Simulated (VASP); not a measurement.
# Si: single point with PBE

Si, a slab with vacuum:

```xyz
17
Lattice="7.7022 0.0000 0.0000 0.0000 6.3647 0.0000 0.0000 0.0000 19.7525" Properties=species:S:1:pos:R:3 pbc="T T T"
Si    0.0000    5.9641    4.0000
Si    3.8511    5.9641    4.0000
Si    0.0000    3.5829    4.0000
Si    3.8511    3.5829    4.0000
Si    1.9255    2.7818    5.1117
Si    5.7766    2.7818    5.1117
Si    1.9255    0.4005    5.1117
Si    5.7766    0.4005    5.1117
Si    1.9255    5.9402    7.3491
Si    5.7766    5.9402    7.3491
Si    1.9255    3.6068    7.3491
Si    5.7766    3.6068    7.3491
Si    0.0000    2.7113    8.2525
Si    3.8511    2.7113    8.2525
Si    0.0000    0.4710    8.2525
Si    3.8511    0.4710    8.2525
Si    1.2837    5.8936    9.9088
```

```json
{"Program": "VASP 6.6.1", "Task": "single point", "Functional": "PBE", "Potentials or basis": "VASP PAW PBE potentials, release 64 (Si)", "Cutoff": "520 eV", "k mesh": "4 × 4 × 1", "Occupations": "gaussian, width 0.05 eV", "Spin": "collinear spin", "Starting moments": "[0.0, 0.0, 0.0, 0.0, 0.0, 0.0, 0.0, 0.0, 0.0, 0.0, 0.0, 0.0, 0.0, 0.0, 0.0, 0.0, 2.0] μB", "Dipole correction": "yes", "Further INCAR settings": "LREAL = Auto; ALGO = Fast; EDIFF = 1e-07; NBANDS = 52"}
```

| Item | Value |
| --- | --- |
| Largest force | 1.130 eV/Å |
| Band gap on the k mesh | zero (filled and empty bands overlap) |
| Net moment | 0.00 μB per cell |
| Valence electrons inside the program's atomic spheres | Si 1.63, 1.65, 1.70, 1.69, 1.68, 1.74, 1.67, 1.55 (each value once) |

Forces on the atoms (eV/Å):
```
Si   0.026 -0.663  0.532
Si  -0.114 -0.558  0.487
Si   0.006  0.699  0.664
Si  -0.036  0.604  0.626
Si   0.053  0.078 -0.783
Si   0.014 -0.026 -0.610
Si  -0.016 -0.081 -0.832
Si  -0.095 -0.059 -0.517
Si   0.508 -0.222 -0.507
Si  -0.059 -0.266 -0.291
Si  -0.134  0.000  0.051
Si   0.051 -0.081 -0.074
Si   0.213  1.072  0.287
Si  -0.030  0.190  0.081
Si  -0.500 -0.076  0.514
Si  -0.465 -0.060  0.375
Si   0.577 -0.552 -0.003
```

Levels at points of the mesh, in eV from the Fermi level:
Spin up:
| k point | band 31 | band 32 | band 33 | band 34 | band 35 | band 36 | band 37 | band 38 |
| --- | --- | --- | --- | --- | --- | --- | --- | --- |
| (0.00, 0.00, 0.00) | -0.91 | -0.53 | -0.25 | -0.23 | 0.04 | 0.28 | 0.57 | 1.04 |
| (0.50, 0.00, 0.00) | -1.10 | -0.71 | -0.43 | 0.00 | 0.40 | 0.46 | 0.83 | 1.19 |
| (0.00, 0.50, 0.00) | -1.14 | -0.97 | -0.82 | -0.19 | 0.01 | 0.25 | 0.50 | 0.86 |
| (0.50, 0.50, 0.00) | -0.95 | -0.57 | -0.53 | -0.27 | 0.11 | 0.19 | 0.42 | 0.49 |
Spin down:
```
           k point  band 32  band 33  band 34  band 35  band 36  band 37
(0.00, 0.00, 0.00)    -0.53    -0.25    -0.23     0.04     0.28     0.57
(0.50, 0.00, 0.00)    -0.71    -0.43     0.00     0.40     0.46     0.83
(0.00, 0.50, 0.00)    -0.97    -0.82    -0.19     0.01     0.25     0.50
(0.50, 0.50, 0.00)    -0.57    -0.53    -0.27     0.11     0.19     0.42
```

Wall time 38 min on 4 MPI ranks on Oxide Virtual Turin-like Processor (shared host), peak memory 1.6 GiB a rank.
